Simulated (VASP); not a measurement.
# Cu (I4_1/amd) in VASP: further runs

Cu is run at these levels: PBE; tasks: single point, relaxation of cell and atoms.

Everything below comes from runs of VASP 6.6.1. Logs are shortened: lines on timing, memory, paths and dates and some standing lists are left out, and cuts for length are marked.

## (1) The cell of the first run

The structure is tetragonal, space group I4_1/amd (No. 141). Conventional cell: a = 3.830 Å, b = 3.830 Å, c = 2.043 Å, α = 90.00°, β = 90.00°, γ = 90.00°. Within 2.6 Å of Cu (site symmetry -4m2) lie 10 Cu at 1.98 to 2.45 Å.

## (2) Single point, PBE

The input, INCAR:

```
SYSTEM = Cu
PREC = Accurate ; ENCUT = 520
EDIFF = 1E-7 ; ISMEAR = -1
SIGMA = 0.1 ; LREAL = .False.
LASPH = .True. ; NELM = 60
ALGO = Normal ; ISIF = 2
LWAVE = .False. ; LCHARG = .False.
GGA = PE ; NBANDS = 18
```

The input, KPOINTS:

```
regular mesh
0
Gamma
  21 21 21
  0 0 0
```

The input, POSCAR:

```
Cu
1.0
   -1.9151182376      1.9151182376      1.0214685382
    1.9151182376     -1.9151182376      1.0214685382
    1.9151182376      1.9151182376     -1.0214685382
Cu
2
Direct
   -0.3750000000     -0.1250000000     -0.2500000000
    0.3750000000      0.1250000000      0.2500000000
```

Potentials or basis: VASP PAW PBE potentials, release 64 (Cu).

Command:

```console
cat potpaw_PBE.64/Cu/POTCAR > POTCAR
mpirun -np 1 vasp_std > vasp.out
```

OUTCAR:

```text
SYSTEM = Cu
   PREC = Accurate
   ENCUT = 520
   EDIFF = 1E-7
   ISMEAR = -1
   LREAL = .False.
   LASPH = .True.
   NELM = 60
   ISIF = 2
   GGA = PE

 ion  position               nearest neighbor table
   1  0.625  0.875  0.750-   2 1.98   2 1.98   2 1.98   2 1.98   2 2.45   2 2.45   2 2.45   2 2.45

   2  0.375  0.125  0.250-   1 1.98   1 1.98   1 1.98   1 1.98   1 2.45   1 2.45   1 2.45   1 2.45

  LATTYP: Found a body centered tetragonal cell.
 ALAT       =     3.8302364752
 C/A-ratio  =     0.5333710045

  Lattice vectors:

 A1 = (  -1.9151182376,   1.9151182376,   1.0214685382)
 A2 = (   1.9151182376,  -1.9151182376,   1.0214685382)
 A3 = (   1.9151182376,   1.9151182376,  -1.0214685382)

Analysis of symmetry for initial positions (statically):
=====================================================================
 Subroutine PRICEL returns:
 Original cell was already a primitive cell.

 Routine SETGRP: Setting up the symmetry group for a
 body centered tetragonal supercell.

 Subroutine GETGRP returns: Found 16 space group operations
 (whereof  4 operations were pure point group operations)
 out of a pool of 16 trial point group operations.

The static configuration has the point symmetry C_2h.
 The point group associated with its full space group is D_4h.

Analysis of symmetry for dynamics (positions and initial velocities):
=====================================================================
 Subroutine PRICEL returns:
 Original cell was already a primitive cell.

 Routine SETGRP: Setting up the symmetry group for a
 body centered tetragonal supercell.

 Subroutine GETGRP returns: Found 16 space group operations
 (whereof  4 operations were pure point group operations)
 out of a pool of 16 trial point group operations.

The dynamic configuration has the point symmetry C_2h.
 The point group associated with its full space group is D_4h.

 Subroutine INISYM returns: Found 16 space group operations
 (whereof  4 operations are pure point group operations),
 and found     1 'primitive' translations

----------------------------------------------------------------------------------------

                                     Primitive cell

  volume of cell :      14.9857

  direct lattice vectors                    reciprocal lattice vectors
    -1.915118238  1.915118238  1.021468538     0.000000000  0.261080486  0.489491337
     1.915118238 -1.915118238  1.021468538     0.261080486  0.000000000  0.489491337
     1.915118238  1.915118238 -1.021468538     0.261080486  0.261080486  0.000000000

  length of vectors
     2.894607694  2.894607694  2.894607694     0.554765526  0.554765526  0.369223564

  position of ions in fractional coordinates (direct lattice)
     0.625000000  0.875000000  0.750000000
     0.375000000  0.125000000  0.250000000

  ion indices of the primitive-cell ions
   primitive index   ion index
                 1           1
                 2           2

----------------------------------------------------------------------------------------

 KPOINTS: regular mesh

Automatic generation of k-mesh.
 Grid dimensions read from file:
 generate k-points for:   21   21   21

 Generating k-lattice:

  Cartesian coordinates                     Fractional coordinates (reciprocal lattice)
     0.000000000  0.012432404  0.023309111     0.047619048  0.000000000 -0.000000000
     0.012432404  0.000000000  0.023309111     0.000000000  0.047619048 -0.000000000
     0.012432404  0.012432404  0.000000000     0.000000000  0.000000000  0.047619048

  Length of vectors
     0.026417406  0.026417406  0.017582074

  Shift w.r.t. Gamma in fractional coordinates (k-lattice)
     0.000000000  0.000000000  0.000000000

 Subroutine IBZKPT returns following result:
 ===========================================

 Found    726 irreducible k-points:

 Following reciprocal coordinates:
            Coordinates               Weight
  0.000000  0.000000  0.000000      1.000000
  0.047619 -0.000000  0.000000      8.000000
  0.095238  0.000000  0.000000      8.000000
  0.142857 -0.000000  0.000000      8.000000
  0.190476  0.000000  0.000000      8.000000
  0.238095 -0.000000  0.000000      8.000000
[... 16 lines left out ...]
 -0.428571  0.047619 -0.000000     16.000000
 -0.380952  0.047619  0.000000     16.000000
 [... further k-points ...]
   k-points           NKPTS =    726   k-points in BZ     NKDIM =    726   number of bands    NBANDS=     18
   number of dos      NEDOS =    301   number of ions     NIONS =      2
   total plane-waves  NPLWV =  13824
   dimension x,y,z NGX =    24 NGY =   24 NGZ =   24
   dimension x,y,z NGXF=    48 NGYF=   48 NGZF=   48
   ions per type =               2
   NGX,Y,Z   is equivalent  to a cutoff of  13.78, 13.78, 13.78 a.u.
   NGXF,Y,Z  is equivalent  to a cutoff of  27.57, 27.57, 27.57 a.u.
 SYSTEM =  Cu
   PREC   = accura    normal or accurate (medium, high low for compatibility)
   ISTART =      0    job   : 0-new  1-cont  2-samecut
   ICHARG =      2    charge: 1-file 2-atom 10-const
   ISPIN  =      1    spin polarized calculation?
   LNONCOLLINEAR =      F non collinear calculations
   LSORBIT =      F    spin-orbit coupling
   LASPH  =      T    aspherical Exc in radial PAW
   ENCUT  =  520.0 eV  38.22 Ry    6.18 a.u.   5.38  5.38  5.38*2*pi/ulx,y,z
   NELM   =     60;   NELMIN=  2; NELMDL= -5     # of ELM steps
   EDIFF  = 0.1E-06   stopping-criterion for ELM
   LREAL  =      F    real-space projection
   EDIFFG = 0.1E-05   stopping-criterion for IOM
   NSW    =      0    number of steps for IOM
   IBRION =     -1    ionic relax: 0-MD 1-quasi-New 2-CG
   NFREE  =      0    steps in history (QN), initial steepest desc. (CG)
   ISIF   =      2    stress and relaxation
   ISYM   =      2    0-nonsym 1-usesym 2-fastsym
   POTIM  = 0.5000    time-step for ionic-motion
   TEBEG  =    0.0;   TEEND  =   0.0 temperature during run
   PSTRESS=    0.0 pullay stress
   NELECT =      22.0000    total number of electrons
   NUPDOWN=      -1.0000    fix difference up-down
   EMIN   =  10.00;   EMAX   =-10.00  energy-range for DOS
   EFERMI =   0.00;   METHOD = LEGACY
   ISMEAR =    -1;   SIGMA  =   0.10  broadening in eV -4-tet -1-fermi 0-gaus
   EFERMI_NEDOS =   21; number of points for ismear=-14 and -15
   IALGO  =     38    algorithm
   IMIX   =      4    mixing-type and parameters
     AMIX     =   0.40;   BMIX     =  1.00
     AMIX_MAG =   1.60;   BMIX_MAG =  1.00
  volume/ion in A,a.u.               =       7.49        50.56
  Fermi-wavevector in a.u.,A,eV,Ry     =   1.860617  3.516056 47.101953  3.461896
  Thomas-Fermi vector in A             =   2.908589
   LORBIT       =      0    0 simple, 1 ext, 2 COOP (PROOUT), +10 PAW based schemes
   GGA     = PE    functional components
   LHFCALC =     F    Hartree Fock is set to
   AEXX    =    0.0000 exact exchange contribution
   IVDW    =     0    specifies the selected vdW correction
   LEPSILON=     F    determine dielectric tensor
   LRPA    =     F    only Hartree local field effects (RPA)
 non-spin polarized calculation
  energy-cutoff  :      520.00
  volume of cell :       14.99
 maximum number of plane-waves:       419
 NGX is ok and might be reduce to    24

 number of electron      21.9999985 magnetization

 Free energy of the ion-electron system (eV)
  ---------------------------------------------------
  ext. energy  EPLUGINS =         0.00000000
  ---------------------------------------------------
  free energy    TOTEN  =        -1.44422652 eV

  energy without entropy =       -1.42853273  energy(sigma->0) =       -1.43637962

 E-fermi :  15.0699     XC(G=0): -15.5426

 val. band max:       15.0683990867   @ k =   0.3810   0.2381   0.0000
 cond. band min:      15.0708317077   @ k =  -0.3333   0.2857  -0.0000
 fundamental gap:      0.0024326209
 Fermi energy:        15.0699283199

 k-point     1 :       0.0000    0.0000    0.0000
  band No.  band energies     occupation
      1       1.5779      2.00000
      2       6.0127      2.00000
      3       7.6645      2.00000
      4       8.1177      2.00000
      5       8.6801      2.00000
      6      11.7571      2.00000
[... 10 lines left out ...]
     17      40.7394      0.00000
     18      46.3061      0.00000

 k-point     2 :       0.0476   -0.0000    0.0000
  band No.  band energies     occupation
      1       1.6937      2.00000
      2       6.0645      2.00000
      3       7.6665      2.00000
      4       8.2221      2.00000
      5       8.7313      2.00000
      6      11.4729      2.00000
[... 10 lines left out ...]
     17      40.8280      0.00000
     18      44.6642      0.00000

 k-point     3 :       0.0952    0.0000    0.0000
  band No.  band energies     occupation
      1       2.0366      2.00000
      2       6.2159      2.00000
      3       7.7009      2.00000
      4       8.4915      2.00000
      5       8.8770      2.00000
      6      11.0273      2.00000
[... 10 lines left out ...]
     17      40.7736      0.00000
     18      41.9880      0.00000

 k-point     4 :       0.1429   -0.0000    0.0000
  band No.  band energies     occupation
      1       2.5914      2.00000
      2       6.4523      2.00000
      3       7.7866      2.00000
      4       8.8247      2.00000
      5       9.1099      2.00000
      6      10.4977      2.00000
[... 10 lines left out ...]
     17      39.3703      0.00000
     18      39.9994      0.00000

 k-point     5 :       0.1905    0.0000    0.0000
  band No.  band energies     occupation
      1       3.3296      2.00000
      2       6.7440      2.00000
      3       7.9041      2.00000
      4       8.9782      2.00000
      5       9.4959      2.00000
      6       9.9616      2.00000
[... 10 lines left out ...]
     17      37.3952      0.00000
     18      38.7561      0.00000

 k-point     6 :       0.2381   -0.0000    0.0000
  band No.  band energies     occupation
      1       4.2009      2.00000
      2       7.0320      2.00000
      3       7.9931      2.00000
      4       8.9255      2.00000
      5       9.5141      2.00000
      6       9.8868      2.00000
[... 10 lines left out ...]
     17      35.4992      0.00000
     18      37.5896      0.00000

 k-point     7 :       0.2857   -0.0000    0.0000
  band No.  band energies     occupation
      1       5.1156      2.00000
      2       7.2104      2.00000
      3       7.9736      2.00000
      4       8.9110      2.00000
      5       9.2789      2.00000
      6       9.9831      2.00000
[... 10 lines left out ...]
     17      34.8042      0.00000
     18      36.4061      0.00000

 k-point     8 :       0.3333   -0.0000    0.0000
  band No.  band energies     occupation
      1       5.9176      2.00000
      2       7.1904      2.00000
      3       7.9117      2.00000
      4       8.9371      2.00000
      5       9.3449      2.00000
      6      10.0181      2.00000
[... 10 lines left out ...]
     17      35.6498      0.00000
     18      35.7324      0.00000
[... 229 lines left out ...]
     17      34.8388      0.00000
     18      38.5331      0.00000

 k-point    20 :       0.4286    0.0476    0.0000
  band No.  band energies     occupation
      1       6.6480      2.00000
      2       6.8018      2.00000
      3       8.0713      2.00000
      4       8.8046      2.00000
      5      10.1171      2.00000
      6      10.3272      2.00000
[... 10 lines left out ...]
     17      34.6900      0.00000
     18      39.7032      0.00000

 k-point    21 :       0.4762    0.0476    0.0000
  band No.  band energies     occupation
      1       6.6529      2.00000
      2       6.7834      2.00000
      3       8.0781      2.00000
      4       8.7794      2.00000
      5      10.2668      2.00000
      6      10.3109      2.00000
[... 10 lines left out ...]
     17      34.6854      0.00000
     18      39.7801      0.00000

 k-point    22 :      -0.4762    0.0476    0.0000
  band No.  band energies     occupation
      1       6.6224      2.00000
      2       6.8551      2.00000
      3       8.0797      2.00000
      4       8.7449      2.00000
      5      10.1202      2.00000
      6      10.3916      2.00000
[... 10 lines left out ...]
     17      34.8274      0.00000
     18      39.7439      0.00000

 k-point    23 :      -0.4286    0.0476   -0.0000
  band No.  band energies     occupation
      1       6.4787      2.00000
      2       6.9946      2.00000
      3       8.0333      2.00000
      4       8.7741      2.00000
      5       9.8536      2.00000
      6      10.3541      2.00000
[... 10 lines left out ...]
     17      35.1078      0.00000
     18      38.5392      0.00000

 k-point    24 :      -0.3810    0.0476    0.0000
  band No.  band energies     occupation
      1       6.0644      2.00000
      2       7.1440      2.00000
      3       7.9810      2.00000
      4       8.8715      2.00000
      5       9.5926      2.00000
      6      10.0381      2.00000
[... 10 lines left out ...]
     17      35.4756      0.00000
     18      36.7080      0.00000

 [... further k-points ...]

------------------------ aborting loop because EDIFF is reached ----------------------------------------

  FORCE on cell =-STRESS in cart. coord.  units (eV):
  Direction    XX          YY          ZZ          XY          YZ          ZX
  --------------------------------------------------------------------------------------
  -------------------------------------------------------------------------------------
  Total       24.4180226     24.4180226     24.4450790      0.0000000     -0.0000000     -0.0000000
  in kB     2610.6274660   2610.6274660   2613.5201764      0.0000000     -0.0000000     -0.0000000
  external PRESSURE =    2611.5917028 kB  Pullay stress =       0.0000000 kB

 VOLUME and BASIS-vectors are now :
 -----------------------------------------------------------------------------
  energy-cutoff  :      520.00
  volume of cell :       14.99
      direct lattice vectors                 reciprocal lattice vectors
    -1.915118238  1.915118238  1.021468538     0.000000000  0.261080486  0.489491337
     1.915118238 -1.915118238  1.021468538     0.261080486  0.000000000  0.489491337
     1.915118238  1.915118238 -1.021468538     0.261080486  0.261080486  0.000000000

 POSITION                                       TOTAL-FORCE (eV/Angst)
 -----------------------------------------------------------------------------------
      1.91512      0.95756      0.76610        -0.000000      0.000000     -0.000000
     -0.00000      0.95756      0.25537         0.000000     -0.000000      0.000000
 -----------------------------------------------------------------------------------
    total drift:                               -0.000000      0.000000      0.000000

  FREE ENERGIE OF THE ION-ELECTRON SYSTEM (eV)
  ---------------------------------------------------
  free  energy   TOTEN  =        -1.4442265230 eV

  energy  without entropy=       -1.4285327260  energy(sigma->0) =       -1.43637962
```

It took 71 s on 1 thread of Intel Xeon 6975P-C (Granite Rapids), shared host; peak memory 0.27 GiB.

What came out:

| Item | Value |
| --- | --- |
| Free energy | -1.4442 eV |
| Pressure | 261.2 GPa |
| Band gap on the k mesh | zero (bands 11 and 12 overlap by 7.06 eV) |

Stress tensor (GPa, compression positive):
```
261.06   0.00   0.00
  0.00 261.06   0.00
  0.00   0.00 261.35
```

Caveat: the cell stands under pressure.

## (3) Relaxation of cell and atoms, PBE, target pressure 260 GPa, at which the enthalpy is minimised

This run uses another cell than the first one, of 7.21 Å³/atom.

The input, INCAR:

```
  ALGO = Normal
  EDIFF = 1E-6
  EDIFFG = -0.005
  ENCUT = 600
  GGA = PE
  IBRION = 2
  ISIF = 3
  ISMEAR = -1
  LASPH = True
  LCHARG = False
  LREAL = False
  LWAVE = False
  NELM = 80
  NSW = 60
  PREC = Accurate
  PSTRESS = 2600.0
  SIGMA = 0.1
```

The input, KPOINTS:

```
k-points
0
Gamma
  21 21 21
```

The input, POSCAR:

```
Cu
1.0
   -1.8714124532      1.8714124532      1.0292768493
    1.8714124532     -1.8714124532      1.0292768493
    1.8714124532      1.8714124532     -1.0292768493
Cu
2
Direct
   -0.3750000000     -0.1250000000     -0.2500000000
    0.3750000000      0.1250000000      0.2500000000
```

Potentials or basis: VASP PAW PBE potentials, release 64 (Cu).

Command:

```console
cat potpaw_PBE.64/Cu/POTCAR > POTCAR
mpirun -np 1 vasp_std > vasp.out
```

Run time: 5.9 min. Hardware: 1 thread of Intel Xeon 6975P-C (Granite Rapids), shared host; peak memory 0.31 GiB.

It converged, with:

```
Free energy                                                : -1.4726 eV
Relaxed volume                                             : 7.50 Å³/atom
Relaxed cell                                               : a = 2.896 Å, b = 2.896 Å, c = 2.896 Å, α = 97.16°, β = 97.16°, γ = 138.67°
Space group after relaxing (to 0.1 Å)                      : I4_1/amd (No. 141)
Energy change on relaxing (the run minimises the enthalpy) : -535.0 meV/atom
Ionic steps                                                : 14
Pressure after relaxing                                    : 260.0 GPa
Band gap on the k mesh                                     : zero (bands 11 and 12 overlap by 7.06 eV)
```

Stress tensor (GPa, compression positive):
```
259.95   0.00   0.00
  0.00 259.95   0.00
  0.00   0.00 260.05
```

The path:
```tsv
step	energy change (eV)	largest force (eV/Å)	pressure (GPa)	volume (Å³)
1	0.0000	0.0000	307.50	14.42
2	-5.0646	0.0000	79.37	19.31
3	-1.3443	0.0000	247.40	15.18
4	-1.1704	0.0000	255.06	15.07
5	-0.8359	0.0000	269.88	14.88
6	-1.0753	0.0000	259.82	15.01
7	-1.0731	0.0000	259.83	15.00
8	-1.0537	0.0000	260.65	14.99
9	-1.0689	0.0000	260.14	15.00
10	-1.0705	0.0000	259.91	15.00
11	-1.0698	0.0000	260.25	15.00
12	-1.0703	0.0000	259.86	15.00
13	-1.0700	0.0000	260.07	15.00
14	-1.0701	0.0000	259.98	15.00
```

Final structure:
```
CELL_PARAMETERS angstrom
-1.91576 1.91576 1.02195
1.91576 -1.91576 1.02195
1.91576 1.91576 -1.02195
ATOMIC_POSITIONS crystal
Cu 0.62500 0.87500 0.75000
Cu 0.37500 0.12500 0.25000
```

Levels at points of the mesh, in eV from the Fermi level:
```
           k point  band 7  band 8  band 9  band 10  band 11  band 12  band 13  band 14  band 15
(0.00, 0.00, 0.00)   -3.31   -3.27   -3.27    -2.02    -1.14     6.17     6.17    13.99    17.81
```

Caveat: the cell is relaxed towards a set pressure, so the run minimises the enthalpy, not the energy.
